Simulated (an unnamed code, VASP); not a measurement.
One calculation of Ge5Pd, two programs

```xyz
6
Lattice="0.0000 4.0527 4.0527 4.0527 0.0000 4.0527 4.0527 4.0527 0.0000" Properties=species:S:1:pos:R:3 pbc="T T T"
Ge    4.0527    4.0527    4.0527
Ge    5.1885    5.1885    5.1885
Ge    2.9168    2.9168    5.1885
Ge    2.9168    5.1885    2.9168
Ge    5.1885    2.9168    2.9168
Pd    0.0000    0.0000    0.0000
```

Alike in both runs: task relaxation of cell and atoms; functional PBE; k mesh 4 × 4 × 4; occupations gaussian, width 0.1 eV; no spin polarisation.

|  | VASP | unnamed code |
| --- | --- | --- |
| version | VASP 6.6.1 | unnamed code |
| potentials or method | VASP PAW PBE potentials, release 64 (Ge_d, Pd), cutoff 600 eV | scalar-relativistic, plane waves, PAW |
| valence electrons in the cell | 80 | 88 |

|  | VASP | unnamed code | unnamed code less VASP |
| --- | --- | --- | --- |
| gap on the k mesh at the Fermi level, each at its own relaxed structure (eV) | none | none | - |
| relaxed volume (Å³/atom) | 32.42 | 32.63 | +0.212 |
| relaxed length of the cell vector where the two differ most in proportion (Å) | 6.503 | 6.518 | +0.0142 |

A gap of «none» marks a metal or a gap that the smearing closes. VASP's potentials hold 80 valence electrons a cell and the unnamed code's 88, so a difference there can come from the potentials and not from the codes.

Noted on VASP's run: the volume moved by over 15 %.

Time and hardware:

- unnamed code: 43 s of wall time on 1 thread of an Intel Xeon 6975P-C (Granite Rapids), started by `dft run input.yaml --threads 1 --pin off --max-ram 2560MiB --backend cpu --events-out ev --progress --plain --runs-dir out`.

Each run was timed once on a host shared with other jobs, which can slow it. The unnamed code's time covers its whole relaxation, of 10 steps. The unnamed code was a development build.
